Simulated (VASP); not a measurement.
# NaCl (Fm-3m) in VASP: a series of runs

NaCl is run at these levels: LDA; tasks: elastic constants.

All numbers are computed with VASP 6.6.1; they aren't measurements. Logs are shortened: lines on timing, memory, paths and dates and some standing lists are left out, and cuts for length are marked.

## (1) The cell of the first run

Symmetry: Fm-3m, No. 225, cubic system. Conventional cell: a = 5.287 Å, b = 5.287 Å, c = 5.287 Å, α = 90.00°, β = 90.00°, γ = 90.00°. Na (site symmetry m-3m) has 6 Cl at 2.64 Å within 3.5 Å. Within 3.5 Å of Cl (site symmetry m-3m) lie 6 Na at 2.64 Å.

## (2) Elastic constants, LDA

INCAR

```
SYSTEM = NaCl
ALGO     = Normal         ! electronic algorithm
EDIFF    = 1E-8           ! SCF threshold, eV
ENCUT    = 600            ! plane-wave cutoff, eV
GGA      = CA             ! functional
IBRION   = 6              ! ionic algorithm
ISIF     = 3              ! what is computed and relaxed
ISMEAR   = 0              ! smearing method
LASPH    = .TRUE.         ! aspherical terms in the spheres
LCHARG   = .FALSE.        ! write CHGCAR
LREAL    = .FALSE.        ! projectors in reciprocal space
LWAVE    = .FALSE.        ! write WAVECAR
NBANDS   = 14             ! bands
NELM     = 60             ! most SCF steps
NFREE    = 2            
NSW      = 1              ! ionic steps
POTIM    = 0.015          ! step
PREC     = Accurate       ! precision mode
SIGMA    = 0.01           ! smearing width, eV
```

KPOINTS

```
k-points
0
G
  8 8 8
  0 0 0
```

POSCAR

```
NaCl
1.0
    0.0000000000      2.6436730939      2.6436730939
    2.6436730939      0.0000000000      2.6436730939
    2.6436730939      2.6436730939      0.0000000000
Na Cl
1 1
Direct
    0.0000000000      0.0000000000      0.0000000000
    0.5000000000      0.5000000000      0.5000000000
```

Potentials or basis: VASP PAW LDA potentials, release 64 (Na_pv, Cl).

Run with:

```console
$ cat potpaw_LDA.64/Na_pv/POTCAR potpaw_LDA.64/Cl/POTCAR > POTCAR
$ mpirun -np 1 vasp_std > vasp.out
```

OUTCAR:

```text
SYSTEM = NaCl
   EDIFF = 1E-8
   ENCUT = 600
   GGA = CA
   IBRION = 6
   ISIF = 3
   ISMEAR = 0
   LASPH = .TRUE.
   LREAL = .FALSE.
   NELM = 60
   NFREE = 2
   NSW = 1
   POTIM = 0.015
   PREC = Accurate

 ion  position               nearest neighbor table
   1  0.000  0.000  0.000-   2 2.64   2 2.64   2 2.64   2 2.64   2 2.64   2 2.64
   2  0.500  0.500  0.500-   1 2.64   1 2.64   1 2.64   1 2.64   1 2.64   1 2.64

  LATTYP: Found a face centered cubic cell.
 ALAT       =     5.2873461878

  Lattice vectors:

 A1 = (   0.0000000000,   2.6436730939,   2.6436730939)
 A2 = (   2.6436730939,   0.0000000000,   2.6436730939)
 A3 = (   2.6436730939,   2.6436730939,   0.0000000000)

Analysis of symmetry for initial positions (statically):
=====================================================================
 Subroutine PRICEL returns:
 Original cell was already a primitive cell.

 Routine SETGRP: Setting up the symmetry group for a
 face centered cubic supercell.

 Subroutine GETGRP returns: Found 48 space group operations
 (whereof 48 operations were pure point group operations)
 out of a pool of 48 trial point group operations.

The static configuration has the point symmetry O_h .

Analysis of symmetry for dynamics (positions and initial velocities):
=====================================================================
 Subroutine PRICEL returns:
 Original cell was already a primitive cell.

 Routine SETGRP: Setting up the symmetry group for a
 face centered cubic supercell.

 Subroutine GETGRP returns: Found 48 space group operations
 (whereof 48 operations were pure point group operations)
 out of a pool of 48 trial point group operations.

The dynamic configuration has the point symmetry O_h .

 Subroutine INISYM returns: Found 48 space group operations
 (whereof 48 operations are pure point group operations),
 and found     1 'primitive' translations

----------------------------------------------------------------------------------------

                                     Primitive cell

  volume of cell :      36.9533

  direct lattice vectors                    reciprocal lattice vectors
     0.000000000  2.643673094  2.643673094    -0.189130797  0.189130797  0.189130797
     2.643673094  0.000000000  2.643673094     0.189130797 -0.189130797  0.189130797
     2.643673094  2.643673094  0.000000000     0.189130797  0.189130797 -0.189130797

  length of vectors
     3.738718344  3.738718344  3.738718344     0.327584150  0.327584150  0.327584150

  position of ions in fractional coordinates (direct lattice)
     0.000000000  0.000000000  0.000000000
     0.500000000  0.500000000  0.500000000

  ion indices of the primitive-cell ions
   primitive index   ion index
                 1           1
                 2           2

----------------------------------------------------------------------------------------

 KPOINTS: k-points

Automatic generation of k-mesh.
 Grid dimensions read from file:
 generate k-points for:    8    8    8

 Generating k-lattice:

  Cartesian coordinates                     Fractional coordinates (reciprocal lattice)
    -0.023641350  0.023641350  0.023641350     0.125000000  0.000000000  0.000000000
[... 114 lines left out ...]
  Direction    XX          YY          ZZ          XY          YZ          ZX
  --------------------------------------------------------------------------------------
  -------------------------------------------------------------------------------------
  Total        0.9370980      0.9370980      0.9370980     -0.0000000      0.0000000      0.0000000
  in kB       40.6295799     40.6295799     40.6295799     -0.0000000      0.0000000      0.0000000
  external PRESSURE =      40.6295799 kB  Pullay stress =       0.0000000 kB
[... 89 lines left out ...]
  FREE ENERGIE OF THE ION-ELECTRON SYSTEM (eV)
  ---------------------------------------------------
  free  energy   TOTEN  =        -7.3271843485 eV

  energy  without entropy=       -7.3271843485  energy(sigma->0) =       -7.32718435

[... ionic steps 4 to 14 ...]

--------------------------------------- Ionic step       15  -------------------------------------------

 number of electron      14.0000001 magnetization

------------------------ aborting loop because EDIFF is reached ----------------------------------------
[... 67 lines left out ...]
--------------------------------------- Ionic step       17  -------------------------------------------

 number of electron      14.0000004 magnetization

 Free energy of the ion-electron system (eV)
  ---------------------------------------------------
  ext. energy  EPLUGINS =         0.00000000
  ---------------------------------------------------
  free energy    TOTEN  =        -7.34405563 eV

  energy without entropy =       -7.34405563  energy(sigma->0) =       -7.34405563

 E-fermi :   0.3902     XC(G=0):  -9.5860

 val. band max:        0.3482863621   @ k =   0.0000   0.0000   0.0000
 cond. band min:       5.8927984065   @ k =   0.0000   0.0000   0.0000
 fundamental gap:      5.5445120444
 Fermi energy:         0.3902127296

 k-point     1 :       0.0000    0.0000    0.0000
  band No.  band energies     occupation
      1     -20.1718      2.00000
      2     -20.1718      2.00000
      3     -20.1718      2.00000
      4     -12.7757      2.00000
      5       0.3482      2.00000
      6       0.3483      2.00000
      7       0.3483      2.00000
      8       5.8928      0.00000
      9      11.3289      0.00000
     10      11.3289      0.00000
     11      11.3289      0.00000
     12      13.8316      0.00000
     13      13.8322      0.00000
     14      15.5266      0.00000
[... 377 lines left out ...]
      1     -20.2323      2.00000
      2     -20.1912      2.00000
      3     -20.1818      2.00000
      4     -12.1043      2.00000
      5      -1.9849      2.00000
      6      -0.7678      2.00000
      7      -0.2662      2.00000
      8       8.7995      0.00000
      9      10.2105      0.00000
     10      11.2334      0.00000
     11      12.4752      0.00000
     12      15.3963      0.00000
     13      16.9910      0.00000
     14      18.0507      0.00000

 [... further k-points ...]

------------------------ aborting loop because EDIFF is reached ----------------------------------------

  FORCE on cell =-STRESS in cart. coord.  units (eV):
  Direction    XX          YY          ZZ          XY          YZ          ZX
  --------------------------------------------------------------------------------------
  -------------------------------------------------------------------------------------
  Total        0.9420501      0.9375789      0.9375789     -0.0000000      0.0000000      0.0000000
  in kB       40.8442864     40.6504330     40.6504330     -0.0000000      0.0000000      0.0000000
  external PRESSURE =      40.7150508 kB  Pullay stress =       0.0000000 kB
[... 17 lines left out ...]
  FREE ENERGIE OF THE ION-ELECTRON SYSTEM (eV)
  ---------------------------------------------------
  free  energy   TOTEN  =        -7.3440556275 eV

  energy  without entropy=       -7.3440556275  energy(sigma->0) =       -7.34405563

 INTERNAL STRAIN TENSORS FROM STRAINED CELLS
 ============================================

 INTERNAL STRAIN TENSOR FOR ION    1 for displacements in x,y,z  (eV/Angst):
          X           Y           Z          XY          YZ          ZX
  --------------------------------------------------------------------------------
  x     0.00000     0.00000    -0.00000     0.00000     0.00000    -0.00000
  y    -0.00000    -0.00000     0.00000     0.00000     0.00000     0.00000
  z     0.00000    -0.00000     0.00000     0.00000    -0.00000     0.00000

 INTERNAL STRAIN TENSORS FROM DISPLACED ATOMS
 ============================================

 INTERNAL STRAIN TENSOR FOR ION    1 for displacements in x,y,z  (eV/Angst):
          X           Y           Z          XY          YZ          ZX
  --------------------------------------------------------------------------------
  x     0.00000     0.00000     0.00000     0.00000     0.00000     0.00000
  y     0.00000     0.00000     0.00000     0.00000     0.00000     0.00000
  z     0.00000     0.00000     0.00000     0.00000     0.00000     0.00000

 INTERNAL STRAIN TENSOR FOR ION    2 for displacements in x,y,z  (eV/Angst):
          X           Y           Z          XY          YZ          ZX
  --------------------------------------------------------------------------------
  x     0.00000     0.00000     0.00000     0.00000     0.00000     0.00000
  y     0.00000     0.00000     0.00000     0.00000     0.00000     0.00000
  z     0.00000     0.00000     0.00000     0.00000     0.00000     0.00000

 Eigenvectors and eigenvalues of the dynamical matrix
 ----------------------------------------------------

   1 f  =    7.073630 THz    44.444926 2PiTHz  235.950886 cm-1    29.254168 meV
             X         Y         Z           dx          dy          dz
      0.000000  0.000000  0.000000     0.779655    0.000000    0.000000
      2.643673  2.643673  2.643673    -0.626209    0.000000    0.000000
[... 21 lines left out ...]
   6 f/i=    0.008961 THz     0.056306 2PiTHz    0.298920 cm-1     0.037061 meV
             X         Y         Z           dx          dy          dz
      0.000000  0.000000  0.000000    -0.370634   -0.329697   -0.382188
      2.643673  2.643673  2.643673    -0.461454   -0.410487   -0.475840

--------------------------------------------------------------------------------------------------------

 ELASTIC MODULI CONTR FROM IONIC RELAXATION (kBar)
 Direction    XX          YY          ZZ          XY          YZ          ZX
 --------------------------------------------------------------------------------
 XX           0.0000      0.0000      0.0000      0.0000      0.0000      0.0000
 YY           0.0000      0.0000      0.0000      0.0000      0.0000      0.0000
 ZZ           0.0000      0.0000      0.0000      0.0000      0.0000      0.0000
 XY           0.0000      0.0000      0.0000      0.0000      0.0000      0.0000
 YZ           0.0000      0.0000      0.0000      0.0000      0.0000      0.0000
 ZX           0.0000      0.0000      0.0000      0.0000      0.0000      0.0000
 --------------------------------------------------------------------------------

 TOTAL ELASTIC MODULI (kBar)
 Direction    XX          YY          ZZ          XY          YZ          ZX
 --------------------------------------------------------------------------------
 XX        1096.0337    149.7257    149.7257      0.0000      0.0000      0.0000
 YY         149.7257   1096.0337    149.7257      0.0000     -0.0000      0.0000
 ZZ         149.7257    149.7257   1096.0337      0.0000      0.0000     -0.0000
 XY           0.0000      0.0000      0.0000    132.0359      0.0000     -0.0000
 YZ           0.0000     -0.0000      0.0000      0.0000    132.0359     -0.0000
 ZX           0.0000      0.0000     -0.0000     -0.0000     -0.0000    132.0359
 --------------------------------------------------------------------------------
```

Wall time 5.6 min (1 thread of AMD EPYC 9R45 (Zen 5), shared host); peak memory 0.23 GiB.

Results:

```yaml
Elastic_constants_C11_C12_C44: 114, 19, 13 GPa
Voigt_bulk_modulus: 51 GPa
Highest_phonon_frequency_at_Γ_LO-TO_splitting_left_out: 236 cm⁻¹
```

Phonon frequencies in cm⁻¹ (negative: imaginary):
```
              q point        frequencies
(0.000, 0.000, 0.000)  0 0 0 236 236 236
```

Elastic tensor in Voigt notation (GPa, in the Cartesian axes of the cell as first typed):
```
114  19  19   0   0   0
 19 114  19   0   0   0
 19  19 114   0   0   0
  0   0   0  13   0   0
  0   0   0   0  13   0
  0   0   0   0   0  13
```

Clamped-ion elastic tensor (GPa):
```
114  19  19   0   0   0
 19 114  19   0   0   0
 19  19 114   0   0   0
  0   0   0  13   0   0
  0   0   0   0  13   0
  0   0   0   0   0  13
```

Note on the elastic constants: the cell is under a pressure of 4.1 GPa, the mean of the first three numbers on the first "in kB" line of OUTCAR. By the convention of its IBRION = 6 tables, VASP leaves the pressure out of the nine constants of the upper-left block (C11, C12, …, C33). The slopes of stress against strain, which give the moduli and decide stability, include it. So 4.1 GPa was added to those nine, and the others, such as C44, are unchanged. That makes C11 114 GPa in place of 110, and the Voigt bulk modulus 51 GPa in place of 47. The table in the OUTCAR excerpt is as VASP printed it.

Caveat: the cell is under stress, which shifts elastic constants.

## (3) Elastic constants, LDA

This run uses another cell than the first one, of 19.31 Å³/atom.

INCAR

```
  ALGO = Normal
  EDIFF = 1E-8
  ENCUT = 600
  IBRION = 6
  ISIF = 3
  ISMEAR = 0
  LASPH = True
  LCHARG = False
  LREAL = False
  LWAVE = False
  NELM = 100
  NFREE = 2
  NSW = 1
  POTIM = 0.015
  PREC = Accurate
  SIGMA = 0.01
```

KPOINTS

```
k-points
0
Gamma
  8 8 8
```

POSCAR

```
NaCl
1.0
    0.0000000000      2.6826304758      2.6826304758
    2.6826304758      0.0000000000      2.6826304758
    2.6826304758      2.6826304758      0.0000000000
Na Cl
1 1
Direct
    0.0000000000      0.0000000000      0.0000000000
    0.5000000000      0.5000000000      0.5000000000
```

Potentials or basis: VASP PAW LDA potentials, release 64 (Na_pv, Cl).

Run with:

```console
$ cat potpaw_LDA.64/Na_pv/POTCAR potpaw_LDA.64/Cl/POTCAR > POTCAR
$ mpirun -np 1 vasp_std > vasp.out
```

Wall time 4.7 min (1 thread of AMD EPYC 9R45 (Zen 5), shared host); peak memory 0.21 GiB.

It converged, with:

| Quantity | Value |
| --- | --- |
| Elastic constants C11, C12, C44 | 93, 16, 13 GPa |
| Voigt bulk modulus | 42 GPa |
| Highest phonon frequency at Γ, LO-TO splitting left out | 215 cm⁻¹ |

Phonon frequencies in cm⁻¹ (negative: imaginary):
| q point | frequencies |
| --- | --- |
| (0.000, 0.000, 0.000) | 0 0 0 215 215 215 |

Elastic tensor in Voigt notation (GPa, in the Cartesian axes of the cell as first typed):
```
93 16 16  0  0  0
16 93 16  0  0  0
16 16 93  0  0  0
 0  0  0 13  0  0
 0  0  0  0 13  0
 0  0  0  0  0 13
```

Clamped-ion elastic tensor (GPa):
```
93 16 16  0  0  0
16 93 16  0  0  0
16 16 93  0  0  0
 0  0  0 13  0  0
 0  0  0  0 13  0
 0  0  0  0  0 13
```

Note on the elastic constants: here the cell is under a pressure of 2.0 GPa, so 2.0 GPa was added to the nine constants of the upper-left block (C11, C12, …, C33). That makes C11 93 GPa in place of 91, and the Voigt bulk modulus 42 GPa in place of 40.

Caveat: the cell is under stress, which shifts elastic constants.
